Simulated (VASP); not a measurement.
Here is a VASP 6.6.1 calculation.

INCAR

```
PREC = Accurate
ENCUT = 520
EDIFF = 1E-6
ISMEAR = 0
SIGMA = 0.1
LREAL = False
LASPH = True
NELM = 80
ALGO = Normal
ISIF = 2
LWAVE = False
LCHARG = False
GGA = PE
NBANDS = 51
```

KPOINTS

```
regular mesh
0
Gamma
  3 3 4
```

POSCAR

```
YTaSe3
1.0
    7.4245050000      0.0000000000      0.0000000000
   -3.7122525000      6.4298099400      0.0000000000
    0.0000000000      0.0000000000      6.2365842000
Y Ta Se
2 2 6
Direct
    0.3333333300      0.6666666700      0.7500000000
    0.6666666700      0.3333333300      0.2500000000
    0.0000000000      0.0000000000      0.0000000000
    0.0000000000      0.0000000000      0.5000000000
    0.8333333300      0.6666666700      0.7500000000
    0.3333333300      0.1666666700      0.7500000000
    0.8333333300      0.1666666700      0.7500000000
    0.1666666700      0.3333333300      0.2500000000
    0.6666666700      0.8333333300      0.2500000000
    0.1666666700      0.8333333300      0.2500000000
```

Potentials or basis: VASP PAW PBE potentials, release 64 (Y_sv, Ta_pv, Se).

Launch:

```console
$ cat potpaw_PBE.64/Y_sv/POTCAR potpaw_PBE.64/Ta_pv/POTCAR potpaw_PBE.64/Se/POTCAR > POTCAR
$ mpirun -np 1 vasp_std > vasp.out
```

Task: What does it give for the largest force?

Result: 0.450 eV/Å.

Task: Estimate the pressure.

Result: -7.3 GPa.

Task: What does it give for the band gap on the k mesh?

Result: Zero (bands 40 and 41 overlap by 0.75 eV).

Stress tensor (GPa, compression positive):
```
-6.14  0.00  0.00
 0.00 -6.14  0.00
 0.00  0.00 -9.60
```

Caveat: the cell stands under tension; spin-orbit coupling is left out, which moves the levels of the heavy elements.

Time and hardware: the PBE single point behind this (10 atoms in its input) took 2.7 min of wall time on one MPI rank of Intel Xeon Platinum 8559C (Emerald Rapids). The host was shared with other jobs, which can slow a run.
